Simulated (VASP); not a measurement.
Runs of VASP 6.6.1 on Al. The structure is that of space group Fm-3m (No. 225), or close to it. The cells are those of the table. 

```tsv
cell	gap on the mesh (eV)	pressure (GPa)
a = 2.863, b = 2.863, c = 2.791 Å, angles 60.8, 60.8, 58.3°, 1 atom	none	1.8
a = 2.900, b = 2.900, c = 2.791 Å, angles 61.2, 61.2, 57.5°, 1 atom	none	0.0
a = 2.935, b = 2.935, c = 2.862 Å, angles 60.8, 60.8, 58.4°, 1 atom	none	-3.6
a = 2.970, b = 2.970, c = 3.005 Å, angles 59.6, 59.6, 60.8°, 1 atom	none	-7.3
a = 2.898, b = 2.898, c = 2.934 Å, angles 59.6, 59.6, 60.8°, 1 atom	none	(b)
a = 2.970, b = 2.970, c = 2.934 Å, angles 60.4, 60.4, 59.2°, 1 atom	none	-6.3
a = 2.898, b = 2.898, c = 2.862 Å, angles 60.4, 60.4, 59.2°, 1 atom	none	(a)
```

Alike in all rows: task single point; level PBE; potentials or basis VASP PAW PBE potentials, release 64 (Al); no spin polarisation; k mesh 20 × 20 × 20; cutoff (eV) 520; smearing gaussian 0.15 eV.

Estimate the missing entries.

(a) -2.2; (b) -3.7.

Caveats: the cell stands under tension (at least some runs).

A gap of «none» marks levels without a gap at the run's occupations.

Time and hardware: 7 timed runs behind this (PBE single point) took 26 to 33 s of wall time each (median 30 s), on one MPI rank of Intel Xeon Platinum 8488C (Sapphire Rapids). Launch command: `mpirun -np 1 vasp_std > vasp.out`. The hosts were shared with other jobs.
